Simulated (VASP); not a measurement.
A run of VASP 6.6.1 is set up as follows.

Contents of INCAR:

```
ALGO = Normal
EDIFF = 1E-6
ENCUT = 500
GGA = PS
GGA_COMPAT = False
ISIF = 2
ISMEAR = 0
LASPH = True
LCHARG = False
LREAL = False
LWAVE = False
NBANDS = 16
NELM = 120
PREC = Accurate
SIGMA = 0.1
```

File KPOINTS:

```
k-points
0
Gamma
  10 10 10
```

Contents of POSCAR:

```
GaSb
1.0
    0.0244453635      3.0495590992      3.0251137357
    3.0495590992      0.0244453635      3.0251137357
    3.0740044627      3.0740044627      0.0000000000
Ga Sb
1 1
Direct
    0.0012324476      0.0012324476     -0.0012324476
    0.2487675524      0.2487675524      0.2512324476
```

Potentials or basis: VASP PAW PBE potentials, release 64 (Ga_d, Sb).

The run is started by

```bash
$ cat potpaw_PBE.64/Ga_d/POTCAR potpaw_PBE.64/Sb/POTCAR > POTCAR
$ mpirun -np 1 vasp_std > vasp.out
```

Estimate the band gap on the k mesh.

0.07 eV.

Estimate the pressure.

0.8 GPa.

Stress tensor (GPa, compression positive):
```
 0.73 -0.64  0.00
-0.64  0.73  0.00
 0.00  0.00  1.07
```

Caveat: the cell differs from its parent crystal (strained cell); semilocal functionals underestimate gaps, and a narrow one can read as zero; the PAW data sets were made with another functional, which shifts forces and pressure a little; spin-orbit coupling is left out, which moves the levels of the heavy elements. A k mesh can miss the band edges.

Cost: the PBEsol single point behind this (2 atoms in its input) needed 1.8 min of wall time on one MPI rank of Intel Xeon 8481C. The host was shared, so the time is rough.
